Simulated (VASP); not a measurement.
Wanted: the native input for a VASP 6.6.1 run.

```
Task                   : single point
Functional             : PBE
Potentials or basis    : VASP PAW PBE potentials, release 64 (Al, Ag, Te)
Cutoff                 : 400 eV
k mesh                 : 3 × 3 × 3
Occupations            : gaussian, width 0.1 eV
Spin                   : no spin polarisation
Dipole correction      : no
Further INCAR settings : ALGO = Normal; EDIFF = 1e-06; NBANDS = 30
```

The structure of Al2AgTe4 lies in POSCAR:

```
Al2AgTe4
1.0
    0.0000000000      6.2484760000      0.0000000000
    6.2484760000      0.0000000000      0.0000000000
    3.1242380000      3.1242380000     -5.8703520000
Al Ag Te
2 1 4
Direct
    0.5230283339      0.5001285100     -0.0181077728
    0.2686747065      0.7600097136      0.5072227355
   -0.1540172097     -0.1930158391      0.1330877603
    0.3817679110      0.3702415804      0.7479338547
    0.6381121848      0.1410700261      0.2662080570
    0.8728448178      0.8939821319      0.7243661027
    0.1496885942      0.5781818780      0.2837477207
```

One way to write it, as run:

INCAR

```
PREC = Accurate ; ENCUT = 400
EDIFF = 1E-6 ; ISMEAR = 0
SIGMA = 0.1 ; LREAL = False
LASPH = True ; NELM = 120
ALGO = Normal ; ISIF = 2
LWAVE = False ; LCHARG = False
GGA = PE ; NBANDS = 30
GGA_COMPAT = False
```

KPOINTS

```
Automatic mesh
0
Gamma
  3 3 3
```

Potentials or basis: VASP PAW PBE potentials, release 64 (Al, Ag, Te).

The run is started by

```console
$ cat potpaw_PBE.64/Al/POTCAR potpaw_PBE.64/Ag/POTCAR potpaw_PBE.64/Te/POTCAR > POTCAR
$ mpirun -np 1 vasp_std > vasp.out
```

It gave:

The pressure is 0.0 GPa, the largest force is 0.221 eV/Å and the band gap on the k mesh is zero (an odd number of electrons rules out a gap without spin polarisation).

Caveat: the k points lie up to 0.38 Å⁻¹ apart, too coarse for converged energies and pressures of a metal; spin-orbit coupling is left out, which moves the levels of the heavy elements; an odd number of electrons without spin polarisation forces a metal; a magnetic or distorted state may lie lower.

Wall time 120 s on 1 thread of Intel Xeon 8481C, with other jobs on the host, peak memory 0.31 GiB.
